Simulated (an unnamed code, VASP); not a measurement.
HfZr2Te6: VASP beside the unnamed code

```
Zr Hf Te
1.0
     6.89442    0.00000    0.00000
    -3.44721    5.97074    0.00000
     0.00000    0.00000    7.11338
Zr Hf Te
2 1 6
Direct
  0.33333 0.66667 0.00000
  0.66667 0.33333 0.00000
  0.00000 0.00000 0.00000
  0.66874 0.00000 0.74895
  0.33126 0.33126 0.74895
  0.00000 0.66874 0.74895
  0.33126 0.00000 0.25105
  0.00000 0.33126 0.25105
  0.66874 0.66874 0.25105
```

Alike in both runs: functional PBE; k mesh 6 × 6 × 6; occupations gaussian, width 0.1 eV; no spin polarisation.

The unnamed code relaxed the structure, and its values are those at the end. VASP's run is a single point on that final structure, the one shown.

|  | VASP | unnamed code |
| --- | --- | --- |
| version | VASP 6.6.1 | unnamed code |
| potentials or method | VASP PAW PBE potentials, release 64 (Zr_sv, Hf_pv, Te), cutoff 520 eV | scalar-relativistic, plane waves, PAW |
| valence electrons in the cell | 70 | 146 |

|  | VASP | unnamed code | unnamed code less VASP |
| --- | --- | --- | --- |
| gap on the k mesh at the Fermi level (eV) | none | none | - |
| pressure (GPa) | 0.0 | 0.0 | +0.04 |
| rms of the force components (eV/Å) | 0.010 | 0.003 | -0.0065 |

A gap of «none» marks a metal or a gap that the smearing closes. With one functional, cell and mesh, what is left measures potentials, basis and numerics. VASP's potentials hold 70 valence electrons a cell and the unnamed code's 146, so a difference there can come from the potentials and not from the codes.

Spin-orbit coupling is off throughout.

How long it took:

|  | VASP | unnamed code |
| --- | --- | --- |
| wall time | not given | 288 s |
| run on | 1 core | 1 thread |
| processor | Intel Xeon Platinum 8488C (Sapphire Rapids) | Intel Xeon Platinum 8259CL (Skylake/Cascade Lake) |
| launch command | `mpirun -np 1 vasp_std > vasp.out` | `dft run input.yaml --threads 1 --pin off --max-ram 2560MiB --backend cpu --events-out ev --progress --plain --runs-dir out` |

Each time is that of a single run on a shared host, so it is rough. The unnamed code's time covers its whole relaxation, of 5 steps. The unnamed code was a development build. These times show the scale of the cost.
